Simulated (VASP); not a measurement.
Set up this calculation in VASP 6.6.1, as the native input.

| Quantity | Value |
| --- | --- |
| Task | single point |
| Functional | PBE |
| Potentials or basis | VASP PAW PBE potentials, release 64 (Mg, Se) |
| Cutoff | 600 eV |
| k mesh | 6 × 6 × 6 |
| Occupations | gaussian, width 0.01 eV |
| Spin | no spin polarisation |
| Dipole correction | no |
| Further INCAR settings | ALGO = Normal; EDIFF = 1e-06; NBANDS = 11 |

The structure of MgSe lies in POSCAR:

```
MgSe
1.0
    0.0000000000      3.0272748340      3.0272748340
    3.0272748340      0.0000000000      3.0272748340
    3.0272748340      3.0272748340      0.0000000000
Mg Se
1 1
Direct
    0.0000000000      0.0000000000      0.0000000000
    0.2500000000      0.2500000000      0.2500000000
```

This cell differs from its parent crystal: volume changed by +3%.

These files were run (other wordings do the same):

INCAR

```
SYSTEM = MgSe
PREC = Accurate
ENCUT = 600
EDIFF = 1E-6
ISMEAR = 0
SIGMA = 0.01
LREAL = .False.
LASPH = .True.
NELM = 120
ALGO = Normal
ISIF = 2
LWAVE = .False.
LCHARG = .False.
GGA = PE
NBANDS = 11
GGA_COMPAT = .False.
```

KPOINTS

```
Automatic mesh
0
Gamma
  6 6 6
  0 0 0
```

Potentials or basis: VASP PAW PBE potentials, release 64 (Mg, Se).

Launch:

```console
$ cat potpaw_PBE.64/Mg/POTCAR potpaw_PBE.64/Se/POTCAR > POTCAR
$ mpirun -np 1 vasp_std > vasp.out
```

It gave:

- Pressure: -1.3 GPa
- Band gap on the k mesh: 2.41 eV, direct

It took 9.9 s on 1 thread of AMD EPYC 9R45 96-Core Processor (Zen 5), on a shared host, peak memory 0.17 GiB.
